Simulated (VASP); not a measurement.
A run of VASP 6.6.1 is set up as follows.

File INCAR:

```
PREC = Accurate ; ENCUT = 520
EDIFF = 1E-7 ; ISMEAR = 0
SIGMA = 0.15 ; LREAL = F
LASPH = T ; NELM = 60
ALGO = Fast ; ISIF = 2
LWAVE = F ; LCHARG = F
GGA = PE ; NBANDS = 18
```

KPOINTS

```
regular mesh
0
Gamma
  14 14 14
```

File POSCAR:

```
TiAl3
1.0
   -1.8520203317      2.1340626681      4.3111351100
    1.8520203317     -2.1340626681      4.3111351100
    1.8520203317      2.1340626681     -4.3111351100
Ti Al
1 3
Direct
    0.0000000000      0.0000000000      0.0000000000
    0.5000000000      0.5000000000      0.0000000000
    0.7500000000      0.2500000000      0.5000000000
    0.2500000000      0.7500000000      0.5000000000
```

Potentials or basis: VASP PAW PBE potentials, release 64 (Ti_sv, Al).

The run is started by

```sh
$ cat potpaw_PBE.64/Ti_sv/POTCAR potpaw_PBE.64/Al/POTCAR > POTCAR
$ mpirun -np 1 vasp_std > vasp.out
```

Estimate the pressure.

-5.7 GPa.

Estimate the largest force.

0.079 eV/Å.

Estimate the band gap on the k mesh.

zero (an odd number of electrons rules out a gap without spin polarisation).

Stress tensor (GPa, compression positive):
```
 -0.99   0.00   0.00
  0.00 -15.47   0.00
  0.00   0.00  -0.79
```

Caveat: the cell differs from its parent crystal (normal strain along x -0.0367, normal strain along y +0.1100); the stress differs along the axes, from -15 to -1 GPa.

Time and hardware: the PBE single point behind this (4 atoms in its input) took 17 min on one MPI rank of Intel Xeon 6975P-C (Granite Rapids). The host was shared with other jobs.
